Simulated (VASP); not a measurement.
# YAl2N3 (P6/mmm) in VASP: relaxation of cell and atoms with PBE

Aim: the relaxation of cell and atoms of YAl2N3 with PBE.

Program: VASP 6.6.1. These are calculated values, not measurements. Logs are shortened: lines on timing, memory, paths and dates and some standing lists are left out, and cuts for length are marked.

**1. The cell of the first run**

It takes space group P6/mmm (No. 191, hexagonal). The conventional cell has a = 5.189 Å, b = 5.189 Å, c = 2.799 Å, α = 90.00°, β = 90.00°, γ = 120.00°. Y (site symmetry 6/mmm) has 6 N at 2.59 Å and 2 Y at 2.80 Å and 12 Al at 3.31 Å within 3.4 Å. Al (site symmetry -6m2) has 6 N at 2.05 Å and 2 Al at 2.80 Å within 2.8 Å. N (site symmetry mmm) has 4 Al at 2.05 Å and 6 N at 2.59 to 2.80 Å and 2 Y at 2.59 Å within 2.8 Å.

The cell was generated, and may not be a known phase.

**2. Relaxation of cell and atoms, PBE**

Contents of INCAR:

```
PREC = Accurate ; ENCUT = 600
EDIFF = 1E-6 ; ISMEAR = 0
SIGMA = 0.1 ; LREAL = F
LASPH = T ; NELM = 80
ALGO = Normal ; ISIF = 3
LWAVE = F ; LCHARG = F
GGA = PE ; IBRION = 2
NSW = 100 ; EDIFFG = -0.01
```

Contents of KPOINTS:

```
regular mesh
0
Gamma
  12 12 14
```

Contents of POSCAR:

```
YAl2N3
1.0
    5.1886771890      0.0000000000      0.0000000000
   -2.5943385945      4.4935262577      0.0000000000
    0.0000000000      0.0000000000      2.7991946125
Y Al N
1 2 3
Direct
    0.0000000000      0.0000000000      0.0000000000
    0.3333333333      0.6666666667      0.5000000000
    0.6666666667      0.3333333333      0.5000000000
    0.5000000000      0.0000000000      0.0000000000
    0.0000000000      0.5000000000      0.0000000000
    0.5000000000      0.5000000000      0.0000000000
```

Potentials or basis: VASP PAW PBE potentials, release 64 (Y_sv, Al, N).

Launch:

```
cat potpaw_PBE.64/Y_sv/POTCAR potpaw_PBE.64/Al/POTCAR potpaw_PBE.64/N/POTCAR > POTCAR
mpirun -np 1 vasp_std > vasp.out
```

OUTCAR:

```text
PREC = Accurate
   ENCUT = 600
   EDIFF = 1E-6
   ISMEAR = 0
   LREAL = F
   LASPH = T
   NELM = 80
   ISIF = 3
   GGA = PE
   IBRION = 2
   NSW = 100
   EDIFFG = -0.01

 ion  position               nearest neighbor table
   1  0.000  0.000  0.000-   5 2.59   6 2.59   5 2.59   6 2.59   4 2.59   4 2.59   3 3.31   3 3.31
                             2 3.31   2 3.31   2 3.31   3 3.31   2 3.31   3 3.31   2 3.31   3 3.31
   2  0.333  0.667  0.500-   4 2.05   4 2.05   5 2.05   5 2.05   6 2.05   6 2.05   3 3.00   3 3.00
                             3 3.00   1 3.31   1 3.31   1 3.31   1 3.31   1 3.31   1 3.31
   3  0.667  0.333  0.500-   4 2.05   4 2.05   5 2.05   5 2.05   6 2.05   6 2.05   2 3.00   2 3.00
                             2 3.00   1 3.31   1 3.31   1 3.31   1 3.31   1 3.31   1 3.31
   4  0.500  0.000  0.000-   2 2.05   3 2.05   2 2.05   3 2.05   1 2.59   1 2.59
   5  0.000  0.500  0.000-   2 2.05   3 2.05   2 2.05   3 2.05   1 2.59   1 2.59
   6  0.500  0.500  0.000-   2 2.05   3 2.05   2 2.05   3 2.05   1 2.59   1 2.59

  LATTYP: Found a hexagonal cell.
 ALAT       =     5.1886771890
 C/A-ratio  =     0.5394813573

  Lattice vectors:

 A1 = (   5.1886771890,   0.0000000000,   0.0000000000)
 A2 = (  -2.5943385945,   4.4935262577,   0.0000000000)
 A3 = (   0.0000000000,   0.0000000000,   2.7991946125)

Analysis of symmetry for initial positions (statically):
=====================================================================
 Subroutine PRICEL returns:
 Original cell was already a primitive cell.

 Routine SETGRP: Setting up the symmetry group for a
 hexagonal supercell.

 Subroutine GETGRP returns: Found 24 space group operations
 (whereof 24 operations were pure point group operations)
 out of a pool of 24 trial point group operations.

The static configuration has the point symmetry D_6h.

Analysis of symmetry for dynamics (positions and initial velocities):
=====================================================================
 Subroutine PRICEL returns:
 Original cell was already a primitive cell.

 Routine SETGRP: Setting up the symmetry group for a
 hexagonal supercell.

 Subroutine GETGRP returns: Found 24 space group operations
 (whereof 24 operations were pure point group operations)
 out of a pool of 24 trial point group operations.

The dynamic configuration has the point symmetry D_6h.

 Subroutine INISYM returns: Found 24 space group operations
 (whereof 24 operations are pure point group operations),
 and found     1 'primitive' translations

----------------------------------------------------------------------------------------

                                     Primitive cell

  volume of cell :      65.2645

  direct lattice vectors                    reciprocal lattice vectors
     5.188677189  0.000000000  0.000000000     0.192727349  0.111271187  0.000000000
    -2.594338594  4.493526258  0.000000000     0.000000000  0.222542374  0.000000000
     0.000000000  0.000000000  2.799194613     0.000000000  0.000000000  0.357245615

  length of vectors
     5.188677189  5.188677189  2.799194613     0.222542374  0.222542374  0.357245615

  position of ions in fractional coordinates (direct lattice)
     0.000000000  0.000000000  0.000000000
     0.333333333  0.666666667  0.500000000
     0.666666667  0.333333333  0.500000000
     0.500000000  0.000000000  0.000000000
     0.000000000  0.500000000  0.000000000
     0.500000000  0.500000000  0.000000000

  ion indices of the primitive-cell ions
   primitive index   ion index
                 1           1
                 2           2
                 3           3
                 4           4
                 5           5
                 6           6

----------------------------------------------------------------------------------------

 KPOINTS: regular mesh

Automatic generation of k-mesh.
 Grid dimensions read from file:
 generate k-points for:   12   12   14

 Generating k-lattice:

  Cartesian coordinates                     Fractional coordinates (reciprocal lattice)
     0.016060612  0.009272599  0.000000000     0.083333333  0.000000000  0.000000000
     0.000000000  0.018545198  0.000000000     0.000000000  0.083333333  0.000000000
     0.000000000  0.000000000  0.025517544     0.000000000  0.000000000  0.071428571

  Length of vectors
     0.018545198  0.018545198  0.025517544

  Shift w.r.t. Gamma in fractional coordinates (k-lattice)
     0.000000000  0.000000000  0.000000000

 Subroutine IBZKPT returns following result:
 ===========================================

 Found    152 irreducible k-points:

 Following reciprocal coordinates:
            Coordinates               Weight
  0.000000  0.000000  0.000000      1.000000
  0.083333  0.000000  0.000000      6.000000
  0.166667  0.000000  0.000000      6.000000
  0.250000 -0.000000  0.000000      6.000000
  0.333333 -0.000000  0.000000      6.000000
  0.416667 -0.000000  0.000000      6.000000
[... 16 lines left out ...]
  0.250000 -0.000000  0.071429     12.000000
  0.333333 -0.000000  0.071429     12.000000
 [... further k-points ...]
   k-points           NKPTS =    152   k-points in BZ     NKDIM =    152   number of bands    NBANDS=     20
   number of dos      NEDOS =    301   number of ions     NIONS =      6
   total plane-waves  NPLWV =  42336
   dimension x,y,z NGX =    42 NGY =   42 NGZ =   24
   dimension x,y,z NGXF=    84 NGYF=   84 NGZF=   48
   ions per type =               1   2   3
   NGX,Y,Z   is equivalent  to a cutoff of  13.46, 13.46, 14.25 a.u.
   NGXF,Y,Z  is equivalent  to a cutoff of  26.91, 26.91, 28.51 a.u.
 SYSTEM =  unknown system
   PREC   = accura    normal or accurate (medium, high low for compatibility)
   ISTART =      0    job   : 0-new  1-cont  2-samecut
   ICHARG =      2    charge: 1-file 2-atom 10-const
   ISPIN  =      1    spin polarized calculation?
   LNONCOLLINEAR =      F non collinear calculations
   LSORBIT =      F    spin-orbit coupling
   LASPH  =      T    aspherical Exc in radial PAW
   ENCUT  =  600.0 eV  44.10 Ry    6.64 a.u.  10.36 10.36  5.59*2*pi/ulx,y,z
   NELM   =     80;   NELMIN=  2; NELMDL= -5     # of ELM steps
   EDIFF  = 0.1E-05   stopping-criterion for ELM
   LREAL  =      F    real-space projection
   EDIFFG = -.1E-01   stopping-criterion for IOM
   NSW    =    100    number of steps for IOM
   IBRION =      2    ionic relax: 0-MD 1-quasi-New 2-CG
   NFREE  =      1    steps in history (QN), initial steepest desc. (CG)
   ISIF   =      3    stress and relaxation
   ISYM   =      2    0-nonsym 1-usesym 2-fastsym
   POTIM  = 0.5000    time-step for ionic-motion
   TEBEG  =    0.0;   TEEND  =   0.0 temperature during run
   PSTRESS=    0.0 pullay stress
   NELECT =      32.0000    total number of electrons
   NUPDOWN=      -1.0000    fix difference up-down
   EMIN   =  10.00;   EMAX   =-10.00  energy-range for DOS
   EFERMI =   0.00;   METHOD = LEGACY
   ISMEAR =     0;   SIGMA  =   0.10  broadening in eV -4-tet -1-fermi 0-gaus
   EFERMI_NEDOS =   21; number of points for ismear=-14 and -15
   IALGO  =     38    algorithm
   IMIX   =      4    mixing-type and parameters
     AMIX     =   0.40;   BMIX     =  1.00
     AMIX_MAG =   1.60;   BMIX_MAG =  1.00
  volume/ion in A,a.u.               =      10.88        73.40
  Fermi-wavevector in a.u.,A,eV,Ry     =   1.290919  2.439484 22.673742  1.666473
  Thomas-Fermi vector in A             =   2.422721
   LORBIT       =      0    0 simple, 1 ext, 2 COOP (PROOUT), +10 PAW based schemes
   GGA     = PE    functional components
   LHFCALC =     F    Hartree Fock is set to
   AEXX    =    0.0000 exact exchange contribution
   IVDW    =     0    specifies the selected vdW correction
   LEPSILON=     F    determine dielectric tensor
   LRPA    =     F    only Hartree local field effects (RPA)
 conjugate gradient relaxation of ions
 non-spin polarized calculation
 Gauss-broadening in eV      SIGMA  =   0.10
  energy-cutoff  :      600.00
  volume of cell :       65.26
 maximum number of plane-waves:      2213
 NGX is ok and might be reduce to    42

--------------------------------------- Ionic step        1  -------------------------------------------

 number of electron      32.0000004 magnetization

 Free energy of the ion-electron system (eV)
  ---------------------------------------------------
  ext. energy  EPLUGINS =         0.00000000
  ---------------------------------------------------
  free energy    TOTEN  =       -41.73200497 eV

  energy without entropy =      -41.70931226  energy(sigma->0) =      -41.72065861

------------------------ aborting loop because EDIFF is reached ----------------------------------------

  FORCE on cell =-STRESS in cart. coord.  units (eV):
  Direction    XX          YY          ZZ          XY          YZ          ZX
  --------------------------------------------------------------------------------------
  -------------------------------------------------------------------------------------
  Total       -0.1585670     -0.1585670      1.3461266      0.0000000      0.0000000      0.0000000
  in kB       -3.8926587     -3.8926587     33.0460431      0.0000000      0.0000000      0.0000000
  external PRESSURE =       8.4202419 kB  Pullay stress =       0.0000000 kB
[... 65 lines left out ...]
  energy  without entropy=      -41.7116933314  energy(sigma->0) =      -41.72381942

--------------------------------------- Ionic step        3  -------------------------------------------

 number of electron      32.0000003 magnetization

 Free energy of the ion-electron system (eV)
  ---------------------------------------------------
  ext. energy  EPLUGINS =         0.00000000
  ---------------------------------------------------
  free energy    TOTEN  =       -41.73704312 eV

  energy without entropy =      -41.71306623  energy(sigma->0) =      -41.72505467

 E-fermi :   7.5563     XC(G=0): -11.6131

 val. band max:        7.5525294913   @ k =   0.1667   0.0000   0.0000
 cond. band min:       7.5598855326   @ k =   0.3333  -0.0000   0.2143
 fundamental gap:      0.0073560413
 Fermi energy:         7.5563223254

 k-point     1 :       0.0000    0.0000    0.0000
  band No.  band energies     occupation
      1     -34.7847      2.00000
      2     -14.7690      2.00000
      3     -14.7690      2.00000
      4     -13.9131      2.00000
      5      -9.0875      2.00000
      6      -6.2050      2.00000
[... 12 lines left out ...]
     19      10.6100      0.00000
[... 513 lines left out ...]
      4     -14.0383      2.00000
      5      -8.3883      2.00000
      6      -6.9942      2.00000
[... 12 lines left out ...]
     19      11.5006      0.00000
     20      12.4783      0.00000

 [... further k-points ...]

------------------------ aborting loop because EDIFF is reached ----------------------------------------

  FORCE on cell =-STRESS in cart. coord.  units (eV):
  Direction    XX          YY          ZZ          XY          YZ          ZX
  --------------------------------------------------------------------------------------
  -------------------------------------------------------------------------------------
  Total       -0.0371555     -0.0371555      0.0020365      0.0000000     -0.0000000      0.0000000
  in kB       -0.9070471     -0.9070471      0.0497156      0.0000000     -0.0000000      0.0000000
  external PRESSURE =      -0.5881262 kB  Pullay stress =       0.0000000 kB
[... 21 lines left out ...]
  FREE ENERGIE OF THE ION-ELECTRON SYSTEM (eV)
  ---------------------------------------------------
  free  energy   TOTEN  =       -41.7370431192 eV

  energy  without entropy=      -41.7130662287  energy(sigma->0) =      -41.72505467

 reached required accuracy - stopping structural energy minimisation
```

Run time: 16 min. Hardware: 1 thread of Intel Xeon 8259CL, shared host; peak memory 0.42 GiB.

Results:

```
Free energy                           : -41.7370 eV
Relaxed volume                        : 10.94 Å³/atom
Relaxed cell                          : a = 5.184 Å, b = 5.184 Å, c = 2.820 Å, α = 90.00°, β = 90.00°, γ = 120.00°
Space group after relaxing (to 0.1 Å) : P6/mmm (No. 191)
Energy gained by relaxing             : 0.8 meV/atom
Ionic steps                           : 3
Pressure after relaxing               : -0.1 GPa
Band gap on the k mesh                : zero (bands 16 and 17 overlap by 1.21 eV)
```

Step by step:
| step | energy change (eV) | largest force (eV/Å) | pressure (GPa) | volume (Å³) |
| --- | --- | --- | --- | --- |
| 1 | 0.0000 | 0.0000 | 0.84 | 65.26 |
| 2 | -0.0039 | 0.0000 | -0.51 | 65.80 |
| 3 | -0.0050 | 0.0000 | -0.06 | 65.63 |

Final structure:
```xyz
6
Lattice="5.1842 0.0000 0.0000 -2.5921 4.4896 0.0000 0.0000 0.0000 2.8198" Properties=species:S:1:pos:R:3 pbc="T T T"
Y    -2.5921    4.4896    0.0000
Al    0.0000    2.9931    1.4099
Al    2.5921    1.4965    1.4099
N     0.0000    4.4896    0.0000
N    -1.2960    2.2448    0.0000
N     1.2960    2.2448    0.0000
```
